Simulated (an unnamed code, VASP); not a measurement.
**One calculation of HfBeC2N, two programs**

Contents of INCAR:

```
SYSTEM = HfBeC2N
PREC = Accurate
ENCUT = 520
EDIFF = 1E-6
ISMEAR = 0
SIGMA = 0.1
LREAL = .FALSE.
LASPH = .TRUE.
NELM = 100
ALGO = Fast
ISIF = 2
LWAVE = .FALSE.
LCHARG = .TRUE.
GGA = PE
LELF = .TRUE.
LVHAR = .TRUE.
NBANDS = 20
```

File KPOINTS:

```
Automatic mesh
0
G
  6 6 6
  0 0 0
```

The input POSCAR:

```
HfBeC2N
1.0
    3.7189007200      0.0000000000      0.0000000000
    0.0000000000      3.7189007200      0.0000000000
    0.0000000000      0.0000000000      3.7189007200
Hf Be C N
1 1 2 1
Direct
    0.5000000000      0.5000000000      0.5000000000
    0.0000000000      0.0000000000      0.0000000000
    0.5000000000      0.0000000000      0.0000000000
    0.0000000000      0.5000000000      0.0000000000
    0.0000000000      0.0000000000      0.5000000000
```

Input for the unnamed code:

```yaml
crystal:
  lattice:
    - [3.71890072, 0.0, 0.0]
    - [0.0, 3.71890072, 0.0]
    - [0.0, 0.0, 3.71890072]
  atoms:
    - { symbol: Hf, position: [0.5, 0.5, 0.5] }
    - { symbol: Be, position: [0.0, 0.0, 0.0] }
    - { symbol: C, position: [0.5, 0.0, 0.0] }
    - { symbol: C, position: [0.0, 0.5, 0.0] }
    - { symbol: "N", position: [0.0, 0.0, 0.5] }
basis:
  ecutwfc: 420
kpoints:
  mp_grid: { grid: [6, 6, 6] }
hamiltonian:
  xc: pbe
scf:
  occupations: { method: gaussian, width: 0.1 }
  lower_state_search: "off"
output:
  forces: true
  stress: true
  eigenvalues: true
```

Alike in both runs: task single point; functional PBE; k mesh 6 × 6 × 6; occupations gaussian, width 0.1 eV; no spin polarisation.

|  | VASP | unnamed code |
| --- | --- | --- |
| version | VASP 6.6.1 | unnamed code |
| potentials or method | VASP PAW PBE potentials, release 64 (Hf_pv, Be, C, N) | scalar-relativistic, plane waves, PAW |
| plane-wave cutoff (eV) | 520 | 420 |
| valence electrons in the cell | 25 | 41 |

VASP gave:

* gap on the k mesh at the Fermi level (eV): none
* pressure (GPa): -20.8
* traceless stress, the component that is largest in VASP (GPa): 2.51

**Question.** Estimate the unnamed code's values.

**Answer.** gap on the k mesh at the Fermi level (eV): none; pressure (GPa): -19.9; traceless stress, the component that is largest in VASP (GPa): 2.51.

A gap of «none» marks a metal or a gap that the smearing closes. VASP's potentials hold 25 valence electrons a cell and the unnamed code's 41, so a difference there can come from the potentials and not from the codes.

Neither program's run includes spin-orbit coupling.

Cost of the runs:

- unnamed code: 2.1 s of wall time on 1 thread of an Intel Xeon Platinum 8488C (Sapphire Rapids), started by `dft run input.yaml --threads 1 --pin off --max-ram 2048MiB --backend cpu --events-out ev --progress --plain --runs-dir out`.

Each time is that of a single run on a shared host, so it is rough. A run may also have computed things that aren't shown. The unnamed code was a development build.
